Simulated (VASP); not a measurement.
TeAu2S3:

```
CELL_PARAMETERS angstrom
4.70168 0.00000 0.00000
-2.35084 4.07177 0.00000
0.00000 0.00000 8.10698
ATOMIC_POSITIONS crystal
Te 0.00000 0.00000 0.00000
S 0.33333 0.66667 0.50000
S 0.66667 0.33333 0.50000
S 0.00000 0.00000 0.50000
Au 0.33333 0.66667 0.00000
Au 0.66667 0.33333 0.00000
```

The cell was generated, and may not be a known phase.

```yaml
Program: VASP 6.6.1
Task: relaxation of cell and atoms
Functional: PBE
Potentials_or_basis: VASP PAW PBE potentials, release 64 (Te, S, Au)
Cutoff: 500 eV
k_mesh: 3 × 3 × 2
Occupations: gaussian, width 0.15 eV
Spin: no spin polarisation
```

At the start: pressure -0.6 GPa; volume 25.87 Å³/atom.

Question: Where does the relaxation end?

Answer: Over 21 steps the energy falls by 324.4 meV/atom and the volume is 19.09 Å³/atom (-26.2 %); space group P6/mmm (No. 191, to 0.1 Å) before and after.

Step by step:
```
step  energy change (eV)  largest force (eV/Å)  pressure (GPa)  volume (Å³)
   1              0.0000                0.0000           -0.64       155.20
   2             -0.0082                0.0000            0.00       152.88
   3             -0.0101                0.0000            0.48       151.27
   4             -0.0137                0.0000            0.50       150.78
   5             -0.0252                0.0000            0.53       149.28
   6             -0.0524                0.0000            0.63       146.30
   7             -0.1336                0.0000            0.94       140.33
   8             -0.5057                0.0000            1.94       128.35
   9             -1.2006                0.0000           14.07       104.29
  10             -1.0787                0.0000           19.58       100.05
  11             -1.2001                0.0000           15.12       103.34
  12             -1.4307                0.0000           11.77       105.29
  13             -1.8406                0.0000            3.75       111.26
  14             -1.7745                0.0000           -5.71       123.73
  15             -1.9254                0.0000           -1.61       117.08
  16             -1.9279                0.0000           -1.01       116.31
  17             -1.9278                0.0000           -0.79       116.04
  18             -1.9334                0.0000           -0.62       115.78
  19             -1.9443                0.0000           -0.06       115.02
  20             -1.9367                0.0000            1.25       113.47
  21             -1.9463                0.0000            0.33       114.55
```

Final structure:
```
CELL_PARAMETERS angstrom
4.96717 0.00000 0.00000
-2.48358 4.30169 0.00000
0.00000 0.00000 5.36086
ATOMIC_POSITIONS crystal
Te 0.00000 0.00000 0.00000
S 0.33333 0.66667 0.50000
S 0.66667 0.33333 0.50000
S 0.00000 0.00000 0.50000
Au 0.33333 0.66667 0.00000
Au 0.66667 0.33333 0.00000
```

Caveat: the k points lie up to 0.59 Å⁻¹ apart in the final cell, too coarse for converged energies and pressures of a metal; the volume moved by over 15 % at a fixed basis, so the end points are rough.

Timing: the PBE cell relaxation behind this (6 atoms in its input) needed 9.4 min on one MPI rank of Intel Xeon 8481C. Command: `mpirun -np 1 vasp_std > vasp.out`. The host was shared, so the time is rough.
